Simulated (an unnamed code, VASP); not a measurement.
## MgGaC4N4: VASP beside the unnamed code

Contents of INCAR:

```
SYSTEM = MgGaC4N4
PREC     = Accurate       ! precision mode
ENCUT    = 520            ! plane-wave cutoff, eV
EDIFF    = 1E-6           ! SCF threshold, eV
ISMEAR   = 0              ! smearing method
SIGMA    = 0.1            ! smearing width, eV
LREAL    = .False.        ! projectors in reciprocal space
LASPH    = .True.         ! aspherical terms in the spheres
NELM     = 150            ! most SCF steps
ALGO     = Normal         ! electronic algorithm
ISIF     = 2              ! what is computed and relaxed
LWAVE    = .False.        ! write WAVECAR
LCHARG   = .False.        ! write CHGCAR
ISPIN    = 2              ! spin polarisation
MAGMOM   = 0 0 1 1 1 1 1 1 1 1 ! initial moments
LORBIT   = 11             ! projections on sites
GGA      = PE             ! functional
NBANDS   = 40             ! bands
```

File KPOINTS:

```
Automatic mesh
0
Gamma
  4 4 4
  0 0 0
```

POSCAR

```
MgGaC4N4
1.0
    5.9363154700      0.0000000000      0.0000000000
    0.0000000000      5.9363154700      0.0000000000
    0.0000000000      0.0000000000      5.9363154700
Mg Ga C N
1 1 4 4
Direct
    0.5000000000      0.5000000000      0.5000000000
    0.0000000000      0.0000000000      0.0000000000
    0.1843999200      0.1843999200      0.1843999200
    0.1843999200      0.8156000800      0.8156000800
    0.8156000800      0.1843999200      0.8156000800
    0.8156000800      0.8156000800      0.1843999200
    0.2981910100      0.2981910100      0.2981910100
    0.2981910100      0.7018089900      0.7018089900
    0.7018089900      0.2981910100      0.7018089900
    0.7018089900      0.7018089900      0.2981910100
```

Input for the unnamed code:

```yaml
crystal:
  lattice:
    - [5.93631547, 0.0, 0.0]
    - [0.0, 5.93631547, 0.0]
    - [0.0, 0.0, 5.93631547]
  atoms:
    - { symbol: Mg, position: [0.5, 0.5, 0.5] }
    - { symbol: Ga, position: [0.0, 0.0, 0.0] }
    - { symbol: C, position: [0.18439992, 0.18439992, 0.18439992], spin: 1.0 }
    - { symbol: C, position: [0.18439992, 0.81560008, 0.81560008], spin: 1.0 }
    - { symbol: C, position: [0.81560008, 0.18439992, 0.81560008], spin: 1.0 }
    - { symbol: C, position: [0.81560008, 0.81560008, 0.18439992], spin: 1.0 }
    - { symbol: "N", position: [0.29819101, 0.29819101, 0.29819101], spin: 1.0 }
    - { symbol: "N", position: [0.29819101, 0.70180899, 0.70180899], spin: 1.0 }
    - { symbol: "N", position: [0.70180899, 0.29819101, 0.70180899], spin: 1.0 }
    - { symbol: "N", position: [0.70180899, 0.70180899, 0.29819101], spin: 1.0 }
basis:
  ecutwfc: 420
kpoints:
  mp_grid: { grid: [4, 4, 4] }
hamiltonian:
  xc: pbe
scf:
  occupations: { method: gaussian, width: 0.1 }
  lower_state_search: "off"
output:
  forces: true
  stress: true
  eigenvalues: true
  populations: true
magnetization:
  spin_polarized: true
```

Alike in both runs: task single point; functional PBE; k mesh 4 × 4 × 4; occupations gaussian, width 0.1 eV; collinear spin.

```csv
,VASP,unnamed code
version,VASP 6.6.1,unnamed code
potentials or method,"VASP PAW PBE potentials, release 64 (Mg, Ga_d, C, N)","scalar-relativistic, plane waves, PAW"
plane-wave cutoff (eV),520,420
valence electrons in the cell,51,59
```

The unnamed code gave:

```
gap on the k mesh at the Fermi level (eV)                     : none
pressure (GPa)                                                : 2.2
rms of the force components (eV/Å)                            : 0.431
net moment per atom (μB)                                      : 0.06
size of the moment on the site where the two differ most (μB) : 0.01
```

**Question.** Estimate VASP's values.

**Answer.** gap on the k mesh at the Fermi level (eV): none; pressure (GPa): 2.5; rms of the force components (eV/Å): 0.411; net moment per atom (μB): 0.06; size of the moment on the site where the two differ most (μB): 0.03.

Site moments also hang on the region over which each program counts them. Atom by atom the forces differ by 0.215 eV/Å (rms over components). A gap of «none» marks a metal or a gap that the smearing closes. VASP's potentials hold 51 valence electrons a cell and the unnamed code's 59, so a difference there can come from the potentials and not from the codes. The unnamed code's warnings: seeded moment not kept.

Noted on VASP's run: the standard files for N, O and F lose accuracy on very short bonds.

Time and hardware:

- unnamed code: 11 s of wall time on 1 thread of an AMD EPYC 9R45 (Zen 5), started by `dft run input.yaml --threads 1 --pin off --max-ram 2560MiB --backend cpu --events-out ev --progress --plain --runs-dir out`.

Each run was timed once on a shared host, so it is rough. A time includes anything else that the run computed. The unnamed code was a development build.
